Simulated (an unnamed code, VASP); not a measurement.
## Si48H17F in VASP and in the unnamed code

```
CELL_PARAMETERS angstrom
7.68059 7.68059 0.00000
-7.68059 7.68059 0.00000
0.00000 0.00000 23.42765
ATOMIC_POSITIONS crystal
Si 0.70015 0.29737 0.40733
Si 0.82089 0.68025 0.41024
Si 0.06046 0.94412 0.40887
Si 0.30636 0.19213 0.43084
Si 0.96765 0.53632 0.44082
Si 0.21310 0.78835 0.42358
Si 0.46204 0.03246 0.44494
Si 0.55257 0.44500 0.41612
Si 0.88068 0.39004 0.37688
Si 0.87723 0.87279 0.37442
Si 0.13625 0.12697 0.37544
Si 0.37522 0.36366 0.37710
Si 0.11449 0.62473 0.37719
Si 0.37653 0.88945 0.37842
Si 0.60546 0.11709 0.37882
Si 0.62814 0.62152 0.37506
Si 0.00138 0.25246 0.32257
Si 0.00537 0.74874 0.31276
Si 0.25102 0.99682 0.31413
Si 0.49954 0.24874 0.31501
Si 0.24862 0.49823 0.32390
Si 0.49854 0.75459 0.32315
Si 0.74432 0.00190 0.32235
Si 0.75154 0.49816 0.31312
Si 0.87348 0.12643 0.26452
Si 0.87690 0.62510 0.25734
Si 0.12541 0.87685 0.25683
Si 0.37489 0.12374 0.25785
Si 0.12650 0.37478 0.26276
Si 0.37446 0.62530 0.26503
Si 0.62526 0.87383 0.26260
Si 0.62235 0.37473 0.25836
Si 0.75038 0.24946 0.20298
Si 0.74929 0.75092 0.20225
Si 0.99687 0.00326 0.20287
Si 0.24932 0.25068 0.20233
Si 0.00269 0.49798 0.20209
Si 0.25190 0.74813 0.20278
Si 0.50149 0.99782 0.20217
Si 0.49721 0.50257 0.20314
Si 0.87500 0.37500 0.14551
Si 0.87500 0.87500 0.14551
Si 0.12500 0.12500 0.14551
Si 0.37500 0.37500 0.14551
Si 0.12500 0.62500 0.14551
Si 0.37500 0.87500 0.14551
Si 0.62500 0.12500 0.14551
Si 0.62500 0.62500 0.14551
H 0.95163 0.29837 0.10671
H 0.79837 0.45163 0.10671
H 0.95163 0.79837 0.10671
H 0.79837 0.95163 0.10671
H 0.20163 0.04837 0.10671
H 0.04837 0.20163 0.10671
H 0.45163 0.29837 0.10671
H 0.29837 0.45163 0.10671
H 0.20163 0.54837 0.10671
H 0.04837 0.70163 0.10671
H 0.45163 0.79837 0.10671
H 0.29837 0.95163 0.10671
H 0.70163 0.04837 0.10671
H 0.54837 0.20163 0.10671
H 0.70163 0.54837 0.10671
H 0.54837 0.70163 0.10671
H 0.25740 0.23593 0.48739
F 0.23858 0.75981 0.49084
```

Alike in both runs: task single point; functional PBE; dispersion D3(BJ); k mesh 1 × 1 × 1; occupations gaussian, width 0.03 eV; no spin polarisation.

|  | VASP | unnamed code |
| --- | --- | --- |
| version | VASP 6.6.1 | unnamed code |
| potentials or method | VASP PAW PBE potentials, release 64 (Si, H, F) | scalar-relativistic, plane waves, PAW |
| plane-wave cutoff (eV) | 520 | 550 |
| valence electrons in the cell | 216 | 216 |

The unnamed code gave:

```
rms of the force components (eV/Å) : 0.092
```

Task: What did VASP give for the same quantities?

Result: rms of the force components (eV/Å): 0.097.

The k mesh is coarse, so the values compare programs but aren't converged.

Time and hardware:

|  | VASP | unnamed code |
| --- | --- | --- |
| wall time | not given | 11 s |
| run on | 1 core | 4 threads |
| processor | virtual AMD Turin | AMD EPYC 7R13 (Zen 3) |
| GPUs | none | 1 NVIDIA H100 GPU |
| launch command | `mpirun -np 1 vasp_gam > vasp.out` | not recorded |

Each time is that of a single run on a host shared with other jobs, which can slow it. A run may also have computed things that aren't shown. The unnamed code was a development build.
